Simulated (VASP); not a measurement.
Set up this calculation in VASP 6.6.1, as the native input.

* Task: single point
* Functional: r2SCAN
* Potentials or basis: VASP PAW PBE potentials, release 64 (Ti_sv)
* Cutoff: 520 eV
* k mesh: 12 × 12 × 7
* Occupations: methfessel-paxton, width 0.01 eV
* Spin: no spin polarisation
* Dipole correction: no
* Further INCAR settings: ALGO = Normal; EDIFF = 1e-06; NBANDS = 19

Ti:

```xyz
2
Lattice="2.9359 0.0000 0.0000 -1.4679 2.5425 0.0000 0.0000 0.0000 4.6416" Properties=species:S:1:pos:R:3 pbc="T T T"
Ti    0.0000    1.6950    1.1604
Ti    1.4679    0.8475    3.4812
```

The input as run:

POSCAR

```
Ti
1.0
    2.9358559451      0.0000000000      0.0000000000
   -1.4679279726      2.5425258303      0.0000000000
    0.0000000000      0.0000000000      4.6416239676
Ti
2
Direct
    0.3333333333      0.6666666667      0.2500000000
    0.6666666667      0.3333333333      0.7500000000
```

INCAR.step1

```
SYSTEM = Ti
PREC = Accurate
ENCUT = 520
ISMEAR = 1
SIGMA = 0.01
LREAL = .FALSE.
LASPH = .TRUE.
NELM = 100
NBANDS = 19
GGA = PE
ALGO = Normal
EDIFF = 1E-4
LWAVE = .TRUE.
LCHARG = .FALSE.
```

INCAR.step2

```
SYSTEM = Ti
PREC = Accurate
ENCUT = 520
EDIFF = 1E-6
ISMEAR = 1
SIGMA = 0.01
LREAL = .FALSE.
LASPH = .TRUE.
NELM = 100
ALGO = Normal
ISIF = 2
LWAVE = .FALSE.
LCHARG = .FALSE.
METAGGA = R2SCAN
LMIXTAU = .TRUE.
NBANDS = 19
ISTART = 1
```

KPOINTS

```
regular mesh
0
G
  12 12 7
  0 0 0
```

Potentials or basis: VASP PAW PBE potentials, release 64 (Ti_sv).

The run is started by

```bash
$ cat potpaw_PBE.64/Ti_sv/POTCAR > POTCAR
$ cp INCAR.step1 INCAR
$ mpirun -np 1 vasp_std > vasp.out
$ cp INCAR.step2 INCAR
$ mpirun -np 1 vasp_std > vasp.out
```

It gave:

```json
{
  "Pressure": "0.2 GPa",
  "Band gap on the k mesh": "zero (bands 12 and 13 overlap by 1.26 eV)"
}
```

Caveat: the PAW data sets were made with another functional, which shifts forces and pressure a little.

Run time: 85 s on 1 thread of Intel Xeon 8481C, with other jobs on the host, peak memory 0.18 GiB.
